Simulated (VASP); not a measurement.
Runs of VASP 6.6.1 on NaH. The structure is that of space group R-3m (No. 166), or close to it. The cells are those of the table. 

```csv
cell,gap on the mesh (eV),pressure (GPa)
"a = 3.161 Å, angles 67.3°, 2 atoms",3.06,-0.2
"a = 3.026 Å, angles 101.4°, 2 atoms",1.46,(c)
"a = 3.038 Å, angles 75.7°, 2 atoms",(b),-0.8
"a = 3.108 Å, angles 105.7°, 2 atoms",2.15,7.1
"a = 2.959 Å, angles 87.0°, 2 atoms",0.65,-2.0
"a = 2.959 Å, angles 92.7°, 2 atoms",0.64,-2.0
"a = 2.978 Å, angles 82.7°, 2 atoms",0.99,-1.6
"a = 3.224 Å, angles 109.5°, 2 atoms",2.08,17.8
"a = 2.972 Å, angles 95.9°, 2 atoms",(a),-1.4
```

Alike in all rows: task single point; level LDA; potentials or basis VASP PAW LDA potentials, release 64 (Na_pv, H); no spin polarisation; k mesh 12 × 12 × 12; cutoff (eV) 520; smearing gaussian 0.05 eV.

Task: Estimate the missing entries.

Result: (a) 0.83; (b) 1.95; (c) 1.5.

Caveats: the cell stands under pressure (at least some runs).

A k mesh can miss the band edges.

Cost: 9 timed runs behind this (LDA single point; inputs of 2 atoms) took 20 to 28 s of wall time each (median 24 s), on one MPI rank of Intel Xeon Platinum 8259CL (Skylake/Cascade Lake). Launch command: `mpirun -np 1 vasp_std > vasp.out`. The hosts were shared with other jobs.
